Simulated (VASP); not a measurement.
Here is a VASP 6.6.1 calculation.

File POSCAR:

```
CdH2O2
1.0
    3.0297247338     -1.7509701269      0.1372681513
    3.0297247338      1.7509701269      0.1372681513
   -0.2070458568      0.0000000000      4.5644478333
Cd H O
1 2 2
Direct
    0.0632280000      0.9367720000      0.0000000000
    0.3965554668      0.2700994668      0.5468689368
    0.7299005332      0.6034445332      0.4531310632
    0.3965538312      0.2700978312      0.7582061386
    0.7299021688      0.6034461688      0.2417938614
```

File INCAR.step1:

```
PREC     = Accurate       # precision mode
ENCUT    = 520            # plane-wave cutoff, eV
EDIFF    = 1E-5           # SCF threshold, eV
ISMEAR   = 0              # smearing method
SIGMA    = 0.01           # smearing width, eV
LREAL    = F              # projectors in reciprocal space
LASPH    = T              # aspherical terms in the spheres
NELM     = 60             # most SCF steps
ALGO     = Normal         # electronic algorithm
ISIF     = 2              # what is computed and relaxed
LWAVE    = T              # write WAVECAR
LCHARG   = F              # write CHGCAR
NBANDS   = 21             # bands
GGA      = PE             # functional
KPAR     = 4
```

INCAR.step2

```
PREC     = Accurate       # precision mode
ENCUT    = 520            # plane-wave cutoff, eV
EDIFF    = 1E-7           # SCF threshold, eV
ISMEAR   = 0              # smearing method
SIGMA    = 0.01           # smearing width, eV
LREAL    = F              # projectors in reciprocal space
LASPH    = T              # aspherical terms in the spheres
NELM     = 60             # most SCF steps
ALGO     = Normal         # electronic algorithm
ISIF     = 2              # what is computed and relaxed
LWAVE    = F              # write WAVECAR
LCHARG   = F              # write CHGCAR
GGA      = PE             # functional
LHFCALC  = T              # exact exchange
HFSCREEN = 0.2079         # screening, 1/A
PRECFOCK = Fast         
NBANDS   = 21             # bands
ISTART   = 1            
KPAR     = 4
```

KPOINTS

```
regular mesh
0
Gamma
  6 6 4
```

Potentials or basis: VASP PAW PBE potentials, release 64 (Cd, H, O).

Run with:

```console
$ cat potpaw_PBE.64/Cd/POTCAR potpaw_PBE.64/H/POTCAR potpaw_PBE.64/O/POTCAR > POTCAR
$ cp INCAR.step1 INCAR
$ mpirun -np 4 vasp_std > vasp.out
$ cp INCAR.step2 INCAR
$ mpirun -np 4 vasp_std > vasp.out
```

**Question.** Estimate the pressure.

**Answer.** 2.5 GPa.

**Question.** Estimate the largest force.

**Answer.** 0.144 eV/Å.

Stress tensor (GPa, compression positive):
```
2.66 0.00 0.03
0.00 2.67 0.00
0.03 0.00 2.04
```

Caveat: the PAW data sets were made with another functional, which shifts forces and pressure a little.

The HSE06 single point behind this (5 atoms in its input) took 32 min of wall time on 4 MPI ranks of Intel Xeon Platinum 8259CL (Skylake/Cascade Lake). The host was shared, so the time is rough.
